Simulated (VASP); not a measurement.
Wanted: the native input for a VASP 6.6.1 run.

```
Task                   : single point
Functional             : PBE
Potentials or basis    : VASP PAW PBE potentials, release 64 (Ca_sv, Si, N)
Cutoff                 : 600 eV
k mesh                 : 6 × 6 × 4
Occupations            : gaussian, width 0.1 eV
Spin                   : no spin polarisation
Dipole correction      : no
Further INCAR settings : ALGO = Normal; EDIFF = 1e-06; NBANDS = 16
```

The structure of CaSiN lies in POSCAR:

```
CaSiN
1.0
    3.2171696300      0.0000000000      0.0000000000
    0.0000000000      3.2171696300      0.0000000000
    0.0000000000      0.0000000000      4.4228480000
Ca Si N
1 1 1
Direct
    0.0000000000      0.0000000000      0.0000000000
    0.0000000000      0.0000000000      0.5000000000
    0.5000000000      0.5000000000      0.0000000000
```

The cell was generated, and may not be a known phase.

The input as run:

INCAR

```
SYSTEM = CaSiN
PREC     = Accurate       ! precision mode
ENCUT    = 600            ! plane-wave cutoff, eV
EDIFF    = 1E-6           ! SCF threshold, eV
ISMEAR   = 0              ! smearing method
SIGMA    = 0.1            ! smearing width, eV
LREAL    = .FALSE.        ! projectors in reciprocal space
LASPH    = .TRUE.         ! aspherical terms in the spheres
NELM     = 120            ! most SCF steps
ALGO     = Normal         ! electronic algorithm
ISIF     = 2              ! what is computed and relaxed
LWAVE    = .FALSE.        ! write WAVECAR
LCHARG   = .FALSE.        ! write CHGCAR
GGA      = PE             ! functional
NBANDS   = 16             ! bands
GGA_COMPAT= .FALSE.
```

KPOINTS

```
Automatic mesh
0
G
  6 6 4
  0 0 0
```

Potentials or basis: VASP PAW PBE potentials, release 64 (Ca_sv, Si, N).

The run is started by

```console
$ cat potpaw_PBE.64/Ca_sv/POTCAR potpaw_PBE.64/Si/POTCAR potpaw_PBE.64/N/POTCAR > POTCAR
$ mpirun -np 1 vasp_std > vasp.out
```

It gave:

```yaml
Pressure: 27.2 GPa
Band_gap_on_the_k_mesh: zero (an odd number of electrons rules out a gap without spin polarisation)
```

Caveat: the stress differs along the axes, from 4 to 73 GPa; an odd number of electrons without spin polarisation forces a metal; a magnetic or distorted state may lie lower.

Run time: 15 s on 1 thread of Intel Xeon 8481C, with other jobs on the host, peak memory 0.19 GiB.
